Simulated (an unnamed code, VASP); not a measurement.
# Two plane-wave programs on LiBr

Contents of INCAR:

```
ALGO = Normal ; EDIFF = 1E-6
ENCUT = 750 ; GGA = CA
GGA_COMPAT = F ; ISIF = 2
ISMEAR = -1 ; LASPH = T
LCHARG = F ; LREAL = F
LWAVE = F ; NBANDS = 12
NELM = 120 ; PREC = Accurate
SIGMA = 0.05
```

The input KPOINTS:

```
k-points
0
Gamma
  8 8 8
```

Contents of POSCAR:

```
LiBr
1.0
    0.0000000000      2.7321887055      2.7321887055
    2.7321887055      0.0000000000      2.7321887055
    2.7321887055      2.7321887055      0.0000000000
Br Li
1 1
Direct
    0.5000000000      0.5000000000      0.5000000000
    0.0000000000      0.0000000000      0.0000000000
```

Contents of input.yaml:

```yaml
crystal:
  lattice:
    - [0.0, 2.7321887055, 2.7321887055]
    - [2.7321887055, 0.0, 2.7321887055]
    - [2.7321887055, 2.7321887055, 0.0]
  atoms:
    - { symbol: Br, position: [0.5, 0.5, 0.5] }
    - { symbol: Li, position: [0.0, 0.0, 0.0] }
hamiltonian:
  xc: lda
  pseudopotentials: { kind: paw }
kpoints:
  mp_grid: { grid: [8, 8, 8] }
scf:
  occupations: { method: fermi_dirac, width: 0.05 }
output:
  forces: true
  stress: true
  eigenvalues: true
```

Alike in both runs: task single point; functional LDA; k mesh 8 × 8 × 8; occupations fermi-dirac, width 0.05 eV; no spin polarisation.

|  | VASP | unnamed code |
| --- | --- | --- |
| version | VASP 6.6.1 | unnamed code |
| potentials or method | VASP PAW LDA potentials, release 64 (Br, Li_sv) | unnamed-code PAW |
| plane-wave cutoff (eV) | 750 | 420 |
| valence electrons in the cell | 10 | 10 |

```tsv
	VASP	unnamed code	unnamed code less VASP
gap on the k mesh at the Fermi level (eV)	4.75	4.73	-0.016
least direct gap on the mesh (eV)	4.75	4.73	-0.016
pressure (GPa)	-2.4	-2.4	+0.03
```

LDA's correlation is that of Perdew and Zunger in VASP and of Perdew and Wang (1992) in the unnamed code.

Run times:

- unnamed code: 0.44 s of wall time on 2 threads of an Arm Neoverse V2, started by `dft run input.yaml --threads 2 --pin off --max-ram 5632MiB --backend cpu --events-out ev --progress --plain --runs-dir out`.

Each time is that of a single run on a host shared with other jobs, which can slow it. A run may also have computed things that aren't shown. The unnamed code was a development build.
